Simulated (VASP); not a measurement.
# WS3 in VASP: further runs

Runs on WS3. Level: PBE. Tasks: single point.

All numbers are computed with VASP 6.6.1; they aren't measurements. Logs are shortened: lines on timing, memory, paths and dates and some standing lists are left out, and cuts for length are marked.

## Step 1: The cell of the first run

The typed cell holds 4 atoms: a = 5.023 Å, b = 5.023 Å, c = 3.421 Å, α = 90.05°, β = 90.05°, γ = 53.73°.

The cell was built from a structure type or drawn by symmetry, and may not be a known phase.

## Step 2: Single point, PBE

Contents of INCAR:

```
SYSTEM = WS3
ALGO = Normal
EDIFF = 1E-6
ENCUT = 500
GGA = PE
GGA_COMPAT = .False.
ISIF = 2
ISMEAR = 0
LASPH = .True.
LCHARG = .True.
LELF = .True.
LREAL = .False.
LVHAR = .True.
LWAVE = .False.
NBANDS = 24
NELM = 120
PREC = Accurate
SIGMA = 0.15
```

Contents of KPOINTS:

```
k-points
0
Gamma
  3 3 3
  0 0 0
```

Contents of POSCAR:

```
WS3
1.0
    4.4807012014     -2.2700174626      0.0480083126
    4.4807012014      2.2700174626      0.0480083126
   -0.0402990240      0.0000000000      3.4206212671
W S
1 3
Direct
    0.5000000000      0.5000000000      0.0000000000
    0.7014973195      0.7014973195      0.5001860225
    0.2985026805      0.2985026805      0.4998139775
    0.0000000000      0.0000000000      0.0000000000
```

Potentials or basis: VASP PAW PBE potentials, release 64 (W_sv, S).

Run with:

```sh
cat potpaw_PBE.64/W_sv/POTCAR potpaw_PBE.64/S/POTCAR > POTCAR
mpirun -np 1 vasp_std > vasp.out
```

OUTCAR:

```text
SYSTEM = WS3
   EDIFF = 1E-6
   ENCUT = 500
   GGA = PE
   ISIF = 2
   ISMEAR = 0
   LASPH = .True.
   LREAL = .False.
   NELM = 120
   PREC = Accurate

 ion  position               nearest neighbor table
   1  0.500  0.500  0.000-   4 2.27   4 2.27   2 2.49   3 2.49   3 2.49   2 2.49
   2  0.701  0.701  0.500-   3 2.43   3 2.43   1 2.49   1 2.49
   3  0.299  0.299  0.500-   2 2.43   2 2.43   1 2.49   1 2.49
   4  0.000  0.000  0.000-   1 2.27   1 2.27

  LATTYP: Found a base centered monoclinic cell.
 ALAT       =     8.9619167714
 B/A-ratio  =     0.5065919536
 C/A-ratio  =     0.3817106018
 COS(beta)  =    -0.0010666008

  Lattice vectors:

 A1 = (   4.4807012014,  -2.2700174626,   0.0480083126)
 A2 = (   4.4807012014,   2.2700174626,   0.0480083126)
 A3 = (  -0.0402990240,   0.0000000000,   3.4206212671)

Analysis of symmetry for initial positions (statically):
=====================================================================
 Subroutine PRICEL returns:
 Original cell was already a primitive cell.

 Routine SETGRP: Setting up the symmetry group for a
 base centered monoclinic supercell.

 Subroutine GETGRP returns: Found  4 space group operations
 (whereof  4 operations were pure point group operations)
 out of a pool of  4 trial point group operations.

The static configuration has the point symmetry C_2h.

Analysis of symmetry for dynamics (positions and initial velocities):
=====================================================================
 Subroutine PRICEL returns:
 Original cell was already a primitive cell.

 Routine SETGRP: Setting up the symmetry group for a
 base centered monoclinic supercell.

 Subroutine GETGRP returns: Found  4 space group operations
 (whereof  4 operations were pure point group operations)
 out of a pool of  4 trial point group operations.

The dynamic configuration has the point symmetry C_2h.

 Subroutine INISYM returns: Found  4 space group operations
 (whereof  4 operations are pure point group operations),
 and found     1 'primitive' translations

----------------------------------------------------------------------------------------

                                     Primitive cell

  volume of cell :      69.5929

  direct lattice vectors                    reciprocal lattice vectors
     4.480701201 -2.270017463  0.048008313     0.111575593 -0.220262623  0.001314494
     4.480701201  2.270017463  0.048008313     0.111575593  0.220262623  0.001314494
    -0.040299024  0.000000000  3.420621267    -0.003131920  0.000000000  0.292307657

  length of vectors
     5.023143173  5.023143173  3.420858644     0.246913879  0.246913879  0.292324435

  position of ions in fractional coordinates (direct lattice)
     0.500000000  0.500000000  0.000000000
     0.701497319  0.701497319  0.500186023
     0.298502681  0.298502681  0.499813977
     0.000000000  0.000000000  0.000000000

  ion indices of the primitive-cell ions
   primitive index   ion index
                 1           1
                 2           2
                 3           3
                 4           4

----------------------------------------------------------------------------------------

 KPOINTS: k-points

Automatic generation of k-mesh.
 Grid dimensions read from file:
 generate k-points for:    3    3    3

 Generating k-lattice:

  Cartesian coordinates                     Fractional coordinates (reciprocal lattice)
     0.037191864 -0.073420874  0.000438165     0.333333333  0.000000000 -0.000000000
     0.037191864  0.073420874  0.000438165     0.000000000  0.333333333 -0.000000000
    -0.001043973  0.000000000  0.097435886     0.000000000  0.000000000  0.333333333

  Length of vectors
     0.082304626  0.082304626  0.097441478

  Shift w.r.t. Gamma in fractional coordinates (k-lattice)
     0.000000000  0.000000000  0.000000000

 Subroutine IBZKPT returns following result:
 ===========================================

 Found     10 irreducible k-points:

 Following reciprocal coordinates:
            Coordinates               Weight
  0.000000  0.000000  0.000000      1.000000
  0.333333 -0.000000  0.000000      4.000000
  0.333333  0.333333  0.000000      2.000000
 -0.333333  0.333333  0.000000      2.000000
  0.000000  0.000000  0.333333      2.000000
  0.333333 -0.000000  0.333333      4.000000
 -0.333333  0.000000  0.333333      4.000000
  0.333333  0.333333  0.333333      2.000000
 -0.333333  0.333333  0.333333      4.000000
 -0.333333 -0.333333  0.333333      2.000000
   k-points           NKPTS =     10   k-points in BZ     NKDIM =     10   number of bands    NBANDS=     24
   number of dos      NEDOS =    301   number of ions     NIONS =      4
   total plane-waves  NPLWV =  44800
   dimension x,y,z NGX =    40 NGY =   40 NGZ =   28
   dimension x,y,z NGXF=    80 NGYF=   80 NGZF=   56
   ions per type =               1   3
   NGX,Y,Z   is equivalent  to a cutoff of  13.24, 13.24, 13.61 a.u.
   NGXF,Y,Z  is equivalent  to a cutoff of  26.48, 26.48, 27.21 a.u.
 SYSTEM =  WS3
   PREC   = accura    normal or accurate (medium, high low for compatibility)
   ISTART =      0    job   : 0-new  1-cont  2-samecut
   ICHARG =      2    charge: 1-file 2-atom 10-const
   ISPIN  =      1    spin polarized calculation?
   LNONCOLLINEAR =      F non collinear calculations
   LSORBIT =      F    spin-orbit coupling
   LASPH  =      T    aspherical Exc in radial PAW
   ENCUT  =  500.0 eV  36.75 Ry    6.06 a.u.   9.16  9.16  6.24*2*pi/ulx,y,z
   NELM   =    120;   NELMIN=  2; NELMDL= -5     # of ELM steps
   EDIFF  = 0.1E-05   stopping-criterion for ELM
   LREAL  =      F    real-space projection
   EDIFFG = 0.1E-04   stopping-criterion for IOM
   NSW    =      0    number of steps for IOM
   IBRION =     -1    ionic relax: 0-MD 1-quasi-New 2-CG
   NFREE  =      0    steps in history (QN), initial steepest desc. (CG)
   ISIF   =      2    stress and relaxation
   ISYM   =      2    0-nonsym 1-usesym 2-fastsym
   POTIM  = 0.5000    time-step for ionic-motion
   TEBEG  =    0.0;   TEEND  =   0.0 temperature during run
   PSTRESS=    0.0 pullay stress
   NELECT =      32.0000    total number of electrons
   NUPDOWN=      -1.0000    fix difference up-down
   EMIN   =  10.00;   EMAX   =-10.00  energy-range for DOS
   EFERMI =   0.00;   METHOD = LEGACY
   ISMEAR =     0;   SIGMA  =   0.15  broadening in eV -4-tet -1-fermi 0-gaus
   EFERMI_NEDOS =   21; number of points for ismear=-14 and -15
   IALGO  =     38    algorithm
   IMIX   =      4    mixing-type and parameters
     AMIX     =   0.40;   BMIX     =  1.00
     AMIX_MAG =   1.60;   BMIX_MAG =  1.00
  volume/ion in A,a.u.               =      17.40       117.41
  Fermi-wavevector in a.u.,A,eV,Ry     =   1.263581  2.387822 21.723572  1.596637
  Thomas-Fermi vector in A             =   2.396931
   LORBIT       =      0    0 simple, 1 ext, 2 COOP (PROOUT), +10 PAW based schemes
   GGA     = PE    functional components
   LHFCALC =     F    Hartree Fock is set to
   AEXX    =    0.0000 exact exchange contribution
   IVDW    =     0    specifies the selected vdW correction
   LEPSILON=     F    determine dielectric tensor
   LRPA    =     F    only Hartree local field effects (RPA)
 non-spin polarized calculation
 Gauss-broadening in eV      SIGMA  =   0.15
  energy-cutoff  :      500.00
  volume of cell :       69.59
 maximum number of plane-waves:      1774
 NGX is ok and might be reduce to    40
   NGX = 19   NGY = 19   NGZ = 13

 number of electron      32.0000003 magnetization

 Free energy of the ion-electron system (eV)
  ---------------------------------------------------
  ext. energy  EPLUGINS =         0.00000000
  ---------------------------------------------------
  free energy    TOTEN  =       -26.25889651 eV

  energy without entropy =      -26.25407266  energy(sigma->0) =      -26.25648459

 E-fermi :   7.5595     XC(G=0): -11.0439

 val. band max:        7.4326162353   @ k =   0.0000   0.0000   0.0000
 cond. band min:       7.7893651186   @ k =   0.3333  -0.0000   0.3333
 fundamental gap:      0.3567488833
 Fermi energy:         7.5595002926

 k-point     1 :       0.0000    0.0000    0.0000
  band No.  band energies     occupation
      1     -67.1537      2.00000
      2     -31.4325      2.00000
      3     -31.3767      2.00000
      4     -31.2936      2.00000
      5      -8.4947      2.00000
      6      -5.7835      2.00000
[... 16 lines left out ...]
     23      14.9243      0.00000
     24      16.4804      0.00000

 k-point     2 :       0.3333   -0.0000    0.0000
  band No.  band energies     occupation
      1     -67.1535      2.00000
      2     -31.4323      2.00000
      3     -31.3861      2.00000
      4     -31.2939      2.00000
      5      -7.6677      2.00000
      6      -5.6558      2.00000
[... 16 lines left out ...]
     23      14.2432      0.00000
     24      15.2834      0.00000

 k-point     3 :       0.3333    0.3333    0.0000
  band No.  band energies     occupation
      1     -67.1536      2.00000
      2     -31.4324      2.00000
      3     -31.3769      2.00000
      4     -31.2946      2.00000
      5      -7.9517      2.00000
      6      -6.2784      2.00000
[... 16 lines left out ...]
     23      13.7285      0.00000
     24      15.9019      0.00000

 k-point     4 :      -0.3333    0.3333    0.0000
  band No.  band energies     occupation
      1     -67.1536      2.00000
      2     -31.4323      2.00000
      3     -31.3862      2.00000
      4     -31.2944      2.00000
      5      -7.0035      2.00000
      6      -6.1117      2.00000
[... 16 lines left out ...]
     23      13.6605      0.00000
     24      15.4201      0.00000

 k-point     5 :       0.0000    0.0000    0.3333
  band No.  band energies     occupation
      1     -67.1515      2.00000
      2     -31.5121      2.00000
      3     -31.3703      2.00000
      4     -31.2819      2.00000
      5      -7.6898      2.00000
      6      -5.8702      2.00000
[... 16 lines left out ...]
     23      14.9867      0.00000
     24      16.5396      0.00000

 k-point     6 :       0.3333   -0.0000    0.3333
  band No.  band energies     occupation
      1     -67.1514      2.00000
      2     -31.5118      2.00000
      3     -31.3795      2.00000
      4     -31.2821      2.00000
      5      -6.9969      2.00000
      6      -5.3440      2.00000
[... 16 lines left out ...]
     23      15.0458      0.00000
     24      15.8380      0.00000

 k-point     7 :      -0.3333    0.0000    0.3333
  band No.  band energies     occupation
      1     -67.1514      2.00000
      2     -31.5118      2.00000
      3     -31.3795      2.00000
      4     -31.2821      2.00000
      5      -6.9987      2.00000
      6      -5.3409      2.00000
[... 16 lines left out ...]
     23      15.0467      0.00000
     24      15.8328      0.00000

 k-point     8 :       0.3333    0.3333    0.3333
  band No.  band energies     occupation
      1     -67.1515      2.00000
      2     -31.5119      2.00000
      3     -31.3704      2.00000
      4     -31.2827      2.00000
      5      -7.5263      2.00000
      6      -6.0606      2.00000
[... 16 lines left out ...]
     23      14.0612      0.00000
     24      15.7340      0.00000

 k-point     9 :      -0.3333    0.3333    0.3333
  band No.  band energies     occupation
      1     -67.1514      2.00000
      2     -31.5117      2.00000
      3     -31.3796      2.00000
      4     -31.2825      2.00000
      5      -6.8706      2.00000
      6      -5.4601      2.00000
[... 16 lines left out ...]
     23      14.6374      0.00000
     24      15.0225      0.00000

 k-point    10 :      -0.3333   -0.3333    0.3333
  band No.  band energies     occupation
      1     -67.1515      2.00000
      2     -31.5119      2.00000
      3     -31.3704      2.00000
      4     -31.2827      2.00000
      5      -7.5287      2.00000
      6      -6.0584      2.00000
[... 16 lines left out ...]
     23      14.0541      0.00000
     24      15.7298      0.00000

------------------------ aborting loop because EDIFF is reached ----------------------------------------

  FORCE on cell =-STRESS in cart. coord.  units (eV):
  Direction    XX          YY          ZZ          XY          YZ          ZX
  --------------------------------------------------------------------------------------
  -------------------------------------------------------------------------------------
  Total        0.2922591     -0.0789060      0.1601398      0.0000000      0.0000000      0.0541882
  in kB        6.7284292     -1.8165856      3.6867590      0.0000000      0.0000000      1.2475273
  external PRESSURE =       2.8662008 kB  Pullay stress =       0.0000000 kB

 VOLUME and BASIS-vectors are now :
 -----------------------------------------------------------------------------
  energy-cutoff  :      500.00
  volume of cell :       69.59
      direct lattice vectors                 reciprocal lattice vectors
     4.480701201 -2.270017463  0.048008313     0.111575593 -0.220262623  0.001314494
     4.480701201  2.270017463  0.048008313     0.111575593  0.220262623  0.001314494
    -0.040299024  0.000000000  3.420621267    -0.003131920  0.000000000  0.292307657

 POSITION                                       TOTAL-FORCE (eV/Angst)
 -----------------------------------------------------------------------------------
      4.48070      0.00000      0.04801        -0.000000     -0.000000      0.000000
      6.26624      0.00000      1.77830        -0.018644      0.000000      0.002293
      2.65486      0.00000      1.73834         0.018644      0.000000     -0.002293
      0.00000      0.00000      0.00000        -0.000000      0.000000      0.000000
 -----------------------------------------------------------------------------------
    total drift:                               -0.000000      0.000000     -0.000000

  FREE ENERGIE OF THE ION-ELECTRON SYSTEM (eV)
  ---------------------------------------------------
  free  energy   TOTEN  =       -26.2588965111 eV

  energy  without entropy=      -26.2540726611  energy(sigma->0) =      -26.25648459
```

Run time: 35 s. Hardware: 1 thread of Intel Xeon 8259CL, shared host; peak memory 0.2 GiB.

Results:

| Property | Result |
| --- | --- |
| Free energy | -26.2589 eV |
| Pressure | 0.3 GPa |
| Largest force | 0.019 eV/Å |
| Band gap on the k mesh | zero (bands 16 and 17 overlap by 1.99 eV) |

Forces on the atoms (eV/Å):
```
W    0.000  0.000  0.000
S   -0.019  0.000  0.002
S    0.019  0.000 -0.002
S    0.000  0.000  0.000
```

Levels at points of the mesh, in eV from the Fermi level:
| k point | band 13 | band 14 | band 15 | band 16 | band 17 | band 18 | band 19 | band 20 |
| --- | --- | --- | --- | --- | --- | --- | --- | --- |
| (0.00, 0.00, 0.00) | -3.34 | -1.24 | -0.60 | -0.48 | -0.21 | -0.13 | 1.60 | 1.68 |

Caveat: the k points lie up to 0.61 Å⁻¹ apart, too coarse for converged energies and pressures of a metal; spin-orbit coupling is left out, which moves the levels of the heavy elements.

## Step 3: Single point, PBE

This run uses another cell than the first one, of 17.54 Å³/atom.

Contents of INCAR:

```
SYSTEM = WS3
PREC = Accurate
ENCUT = 500
EDIFF = 1E-6
ISMEAR = 0
SIGMA = 0.15
LREAL = .FALSE.
LASPH = .TRUE.
NELM = 120
ALGO = Normal
ISIF = 2
LWAVE = .FALSE.
LCHARG = .FALSE.
GGA = PE
NBANDS = 24
GGA_COMPAT = .FALSE.
```

Contents of KPOINTS:

```
Automatic mesh
0
G
  5 5 2
  0 0 0
```

Contents of POSCAR:

```
WS3
1.0
    1.5586314917     -2.2337144017      0.0000000000
    1.5586314917      2.2337144017      0.0000000000
    0.0000000000      0.0000000000     10.0756020920
W S
1 3
Direct
    0.0000000000      0.0000000000      0.0000000000
    0.5000000000      0.5000000000      0.8013378512
    0.0000000000      0.0000000000      0.5000000000
    0.5000000000      0.5000000000      0.1986621488
```

Potentials or basis: VASP PAW PBE potentials, release 64 (W_sv, S).

Run with:

```sh
cat potpaw_PBE.64/W_sv/POTCAR potpaw_PBE.64/S/POTCAR > POTCAR
mpirun -np 1 vasp_std > vasp.out
```

Wall time 41 s (1 thread of Intel Xeon 8259CL, shared host); peak memory 0.18 GiB.

The run converged. Its results:

```yaml
Free_energy: -23.0302 eV
Pressure: -0.1 GPa
Largest_force: 0.063 eV/Å
Band_gap_on_the_k_mesh: zero (bands 16 and 17 overlap by 2.48 eV)
```

Forces on the atoms (eV/Å):
```
W    0.000  0.000  0.000
S    0.000  0.000  0.063
S    0.000  0.000  0.000
S    0.000  0.000 -0.063
```

Stress tensor (GPa, compression positive):
```
-0.18  0.00  0.00
 0.00  0.26  0.00
 0.00  0.00 -0.26
```

Levels at points of the mesh, in eV from the Fermi level:
```tsv
k point	band 13	band 14	band 15	band 16	band 17	band 18	band 19	band 20
(0.00, 0.00, 0.00)	-1.57	0.50	0.76	1.67	2.00	2.49	2.88	3.89
(0.00, 0.00, 0.50)	-1.57	0.51	0.76	1.67	2.00	2.48	2.84	3.93
```

Caveat: the k points lie up to 0.49 Å⁻¹ apart, too coarse for converged energies and pressures of a metal; spin-orbit coupling is left out, which moves the levels of the heavy elements; this functional lacks dispersion, which binds the layers, so the pressure and a relaxed spacing across them are unreliable.
